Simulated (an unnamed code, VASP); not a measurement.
## One calculation of Pd, two programs

INCAR

```
PREC = Accurate
ENCUT = 500
EDIFF = 1E-7
ISMEAR = -1
SIGMA = 0.05
LREAL = F
LASPH = T
NELM = 200
ALGO = Normal
ISIF = 3
LWAVE = F
LCHARG = F
ISPIN = 2
MAGMOM = 0.5 0.5 0.5 0.5 0.5 0.5 0.5 0.5
LORBIT = 11
LMAXMIX = 4
GGA = PE
IBRION = 2
NSW = 80
EDIFFG = -0.01
GGA_COMPAT = F
NELMIN = 4
```

KPOINTS

```
regular mesh
0
Gamma
  5 5 5
```

File POSCAR:

```
Pd
1.0
    4.9008408999      0.0000000000      0.0000000000
    0.0000000000      4.9008408999      0.0000000000
    0.0000000000      0.0000000000      4.9008408999
Pd
8
Direct
    0.0000000000      0.0000000000      0.0000000000
    0.5000000000      0.5000000000      0.5000000000
    0.2500000000      0.0000000000      0.5000000000
    0.7500000000      0.0000000000      0.5000000000
    0.5000000000      0.2500000000      0.0000000000
    0.5000000000      0.7500000000      0.0000000000
    0.0000000000      0.5000000000      0.2500000000
    0.0000000000      0.5000000000      0.7500000000
```

Input for the unnamed code:

```yaml
crystal:
  lattice:
    - [4.9008408999, 0.0, 0.0]
    - [0.0, 4.9008408999, 0.0]
    - [0.0, 0.0, 4.9008408999]
  atoms:
    - { symbol: Pd, position: [0.0, 0.0, 0.0], spin: 0.5 }
    - { symbol: Pd, position: [0.5, 0.5, 0.5], spin: 0.5 }
    - { symbol: Pd, position: [0.25, 0.0, 0.5], spin: 0.5 }
    - { symbol: Pd, position: [0.75, 0.0, 0.5], spin: 0.5 }
    - { symbol: Pd, position: [0.5, 0.25, 0.0], spin: 0.5 }
    - { symbol: Pd, position: [0.5, 0.75, 0.0], spin: 0.5 }
    - { symbol: Pd, position: [0.0, 0.5, 0.25], spin: 0.5 }
    - { symbol: Pd, position: [0.0, 0.5, 0.75], spin: 0.5 }
hamiltonian:
  xc: pbe
  pseudopotentials:
    kind: paw
    paw:
      Pd: "pseudopotentials/Pd.paw"
basis:
  ecutwfc: 420
  fft_grid_basis: typed
kpoints:
  mp_grid: { grid: [5, 5, 5], shift: [0, 0, 0] }
magnetization:
  spin_polarized: true
scf:
  occupations: { method: fermi_dirac, width: 0.05 }
relax:
  max_steps: 60
  f_tol: 0.01
  cell: {}
```

Alike in both runs: task relaxation of cell and atoms; functional PBE; k mesh 5 × 5 × 5; occupations fermi-dirac, width 0.05 eV; collinear spin.

|  | VASP | unnamed code |
| --- | --- | --- |
| version | VASP 6.6.1 | unnamed code |
| potentials or method | VASP PAW PBE potentials, release 64 (Pd) | plane waves (420 eV) with PAW, scalar-relativistic |
| plane-wave cutoff (eV) | 500 | 420 |
| valence electrons in the cell | 80 | 144 |

```csv
,VASP,unnamed code,unnamed code less VASP
net moment per atom (μB),0.00,0.00,0.000
relaxed volume (Å³/atom),15.73,15.76,+0.027
relaxed length of the cell vector where the two differ most in proportion (Å),5.012,5.015,+0.0028
```

VASP's potentials hold 80 valence electrons a cell and the unnamed code's 144, so a difference there can come from the potentials and not from the codes. The unnamed code's warnings: seeded moment not kept.
